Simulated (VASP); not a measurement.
# Na (C2/m) in VASP: a series of runs, part 2 of 2

VASP 6.6.1. The steps go on from the part before.

## 3. Single point, PBE

This run uses another cell than the first one, of 37.05 Å³/atom.

INCAR

```
SYSTEM = Na
PREC = Accurate
ENCUT = 520
EDIFF = 1E-6
ISMEAR = 0
SIGMA = 0.05
LREAL = .FALSE.
LASPH = .TRUE.
NELM = 80
ALGO = Fast
ISIF = 2
LWAVE = .FALSE.
LCHARG = .TRUE.
GGA = PE
LELF = .TRUE.
LVHAR = .TRUE.
NBANDS = 18
```

KPOINTS

```
regular mesh
0
G
  10 10 4
  0 0 0
```

POSCAR

```
Na
1.0
    3.1966520447     -1.8565520294      0.0000000000
    3.1966520447      1.8565520294      0.0000000000
   -2.1744518352      0.0000000000      9.3648511597
Na
3
Direct
    0.0000000000      0.0000000000      0.0000000000
    0.2224150000      0.2224150000      0.6666760000
    0.7775850000      0.7775850000      0.3333240000
```

Potentials or basis: VASP PAW PBE potentials, release 64 (Na_pv).

Started as:

```console
cat potpaw_PBE.64/Na_pv/POTCAR > POTCAR
mpirun -np 1 vasp_std > vasp.out
```

OUTCAR:

```text
SYSTEM = Na
   PREC = Accurate
   ENCUT = 520
   EDIFF = 1E-6
   ISMEAR = 0
   LREAL = .FALSE.
   LASPH = .TRUE.
   NELM = 80
   ISIF = 2
   GGA = PE

 ion  position               nearest neighbor table
   1  0.000  0.000  0.000-
   2  0.222  0.222  0.667-
   3  0.778  0.778  0.333-

  LATTYP: Found a base centered monoclinic cell.
 ALAT       =     6.3933040894
 B/A-ratio  =     0.5807801423
 C/A-ratio  =     1.5037582021
 COS(beta)  =    -0.2261759492

  Lattice vectors:

 A1 = (   3.1966520447,  -1.8565520294,   0.0000000000)
 A2 = (   3.1966520447,   1.8565520294,   0.0000000000)
 A3 = (  -2.1744518352,   0.0000000000,   9.3648511597)

Analysis of symmetry for initial positions (statically):
=====================================================================
 Subroutine PRICEL returns:
 Original cell was already a primitive cell.

 Routine SETGRP: Setting up the symmetry group for a
 base centered monoclinic supercell.

 Subroutine GETGRP returns: Found  4 space group operations
 (whereof  4 operations were pure point group operations)
[... 164 lines left out ...]

  energy without entropy =       -3.93082785  energy(sigma->0) =       -3.93196978

 E-fermi :   0.2964     XC(G=0):  -6.5029

 val. band max:        0.2933093455   @ k =   0.5000   0.2000   0.2500
 cond. band min:       0.2983624175   @ k =   0.3000   0.1000   0.0000
 fundamental gap:      0.0050530720
 Fermi energy:         0.2964474393

 k-point     1 :       0.0000    0.0000    0.0000
  band No.  band energies     occupation
      1     -24.5911      2.00000
      2     -24.5910      2.00000
      3     -24.5707      2.00000
      4     -24.5706      2.00000
      5     -24.5705      2.00000
      6     -24.5705      2.00000
[... 481 lines left out ...]
      5     -24.5796      2.00000
      6     -24.5777      2.00000
[... 10 lines left out ...]
     17       6.6041      0.00000
     18       6.9495      0.00000

 [... further k-points ...]

------------------------ aborting loop because EDIFF is reached ----------------------------------------

  FORCE on cell =-STRESS in cart. coord.  units (eV):
  Direction    XX          YY          ZZ          XY          YZ          ZX
  --------------------------------------------------------------------------------------
  -------------------------------------------------------------------------------------
  Total        0.1687842      0.1085036     -0.2863948      0.0000000      0.0000000     -0.1211672
  in kB        2.4328143      1.5639443     -4.1280248      0.0000000      0.0000000     -1.7464747
  external PRESSURE =      -0.0437554 kB  Pullay stress =       0.0000000 kB

 VOLUME and BASIS-vectors are now :
 -----------------------------------------------------------------------------
  energy-cutoff  :      520.00
  volume of cell :      111.16
      direct lattice vectors                 reciprocal lattice vectors
     3.196652045 -1.856552029  0.000000000     0.156413646 -0.269316449  0.036318136
     3.196652045  1.856552029  0.000000000     0.156413646  0.269316449  0.036318136
    -2.174451835  0.000000000  9.364851160     0.000000000  0.000000000  0.106782263

 POSITION                                       TOTAL-FORCE (eV/Angst)
 -----------------------------------------------------------------------------------
      0.00000      0.00000      0.00000        -0.000000      0.000000      0.000000
     -0.02769      0.00000      6.24332         0.001359      0.000000     -0.000163
      4.24654      0.00000      3.12153        -0.001359      0.000000      0.000163
 -----------------------------------------------------------------------------------
    total drift:                               -0.000000      0.000000      0.000000

  FREE ENERGIE OF THE ION-ELECTRON SYSTEM (eV)
  ---------------------------------------------------
  free  energy   TOTEN  =        -3.9331117057 eV

  energy  without entropy=       -3.9308278525  energy(sigma->0) =       -3.93196978
```

stdout:

```text
POSCAR found type information on POSCAR Na
 POSCAR found :  1 types and       3 ions
 scaLAPACK will be used
 LDA part: xc-table for (Slater+PW92), standard interpolation
 POSCAR, INCAR and KPOINTS ok, starting setup
 FFT: planning ... GRIDC
 FFT: planning ... GRID_SOFT
 FFT: planning ... GRID
 WAVECAR not read
 entering main loop
```

Run time: 2.6 min. Hardware: 1 thread of Intel Xeon Platinum 8259CL at 2.50GHz (Skylake/Cascade Lake), shared host; peak memory 0.32 GiB.

Results:

* Free energy: -3.9331 eV
* Pressure: 0.0 GPa
* Band gap on the k mesh: zero (an odd number of electrons rules out a gap without spin polarisation)

Levels at points of the mesh, in eV from the Fermi level:
```tsv
k point	band 7	band 8	band 9	band 10	band 11	band 12	band 13	band 14	band 15	band 16
(0.00, 0.00, 0.00)	-24.86	-24.86	-24.86	-3.25	-1.50	-1.50	3.51	3.51	10.44	10.52
(0.50, 0.00, 0.00)	-24.87	-24.87	-24.87	0.38	0.50	1.33	1.79	2.63	2.76	5.82
(0.50, 0.50, 0.00)	-24.87	-24.87	-24.87	0.56	0.66	0.98	1.39	3.31	3.44	4.95
(0.00, 0.00, 0.50)	-24.87	-24.86	-24.86	-2.80	-2.80	0.45	0.80	7.07	7.08	10.26
(0.50, 0.00, 0.50)	-24.87	-24.87	-24.87	0.52	0.61	0.97	1.38	3.24	3.38	4.97
(0.50, 0.50, 0.50)	-24.87	-24.87	-24.87	0.40	0.53	1.39	1.85	2.62	2.76	5.89
```

## 4. Single point, PBE

This run uses another cell than the first one, of 37.05 Å³/atom.

INCAR

```
  ALGO = Fast
  EDIFF = 1E-7
  ENCUT = 520
  GGA = PE
  ISIF = 2
  ISMEAR = 0
  LASPH = True
  LCHARG = False
  LREAL = False
  LWAVE = False
  NBANDS = 18
  NELM = 80
  PREC = Accurate
  SIGMA = 0.05
```

KPOINTS

```
k-points
0
Gamma
  10 10 4
```

POSCAR is that of step 3.

Started as:

```console
cat potpaw_PBE.64/Na_pv/POTCAR > POTCAR
mpirun -np 1 vasp_std > vasp.out
```

Wall time 2.8 min (1 thread of Intel Xeon Platinum 8259CL at 2.50GHz (Skylake/Cascade Lake), shared host); peak memory 0.32 GiB.

The run converged. Its results:

* Free energy: -3.9331 eV
* Pressure: 0.0 GPa
* Band gap on the k mesh: zero (an odd number of electrons rules out a gap without spin polarisation)

Stress tensor (GPa, compression positive):
```
 0.26  0.00 -0.17
 0.00  0.17  0.00
-0.17  0.00 -0.40
```

Levels at points of the mesh, in eV from the Fermi level:
```csv
k point,band 7,band 8,band 9,band 10,band 11,band 12,band 13,band 14,band 15,band 16
"(0.00, 0.00, 0.00)",-24.86,-24.86,-24.86,-3.25,-1.50,-1.50,3.51,3.51,10.44,10.52
"(0.50, 0.00, 0.00)",-24.87,-24.87,-24.87,0.38,0.50,1.33,1.79,2.63,2.76,5.82
"(0.50, 0.50, 0.00)",-24.87,-24.87,-24.87,0.56,0.66,0.98,1.39,3.31,3.44,4.95
"(0.00, 0.00, 0.50)",-24.87,-24.87,-24.87,-2.80,-2.80,0.45,0.80,7.07,7.08,10.26
"(0.50, 0.00, 0.50)",-24.87,-24.87,-24.87,0.52,0.61,0.97,1.38,3.24,3.38,4.97
"(0.50, 0.50, 0.50)",-24.88,-24.87,-24.87,0.40,0.53,1.39,1.85,2.62,2.76,5.89
```

## 5. Overview

| cell | further INCAR settings | gap on the mesh (eV) | pressure (GPa) |
| --- | --- | --- | --- |
| a = 3.621, b = 3.621, c = 9.418 Å, angles 101.3, 101.3, 60.3°, 3 atoms | ALGO = Fast; EDIFF = 1e-06; NBANDS = 18 | none | 0.5 |
| a = 3.697, b = 3.697, c = 9.614 Å, angles 101.3, 101.3, 60.3°, 3 atoms | ALGO = Fast; EDIFF = 1e-06; NBANDS = 18 | none | 0.0 |
| a = 3.697, b = 3.697, c = 9.614 Å, angles 101.3, 101.3, 60.3°, 3 atoms | ALGO = Fast; EDIFF = 1e-07; NBANDS = 18 | none | 0.0 |

Alike in all rows: task single point; level PBE; potentials or basis VASP PAW PBE potentials, release 64 (Na_pv); no spin polarisation; k mesh 10 × 10 × 4; cutoff (eV) 520; smearing gaussian 0.05 eV.

Absolute energies hang on the potentials; compare differences alone.
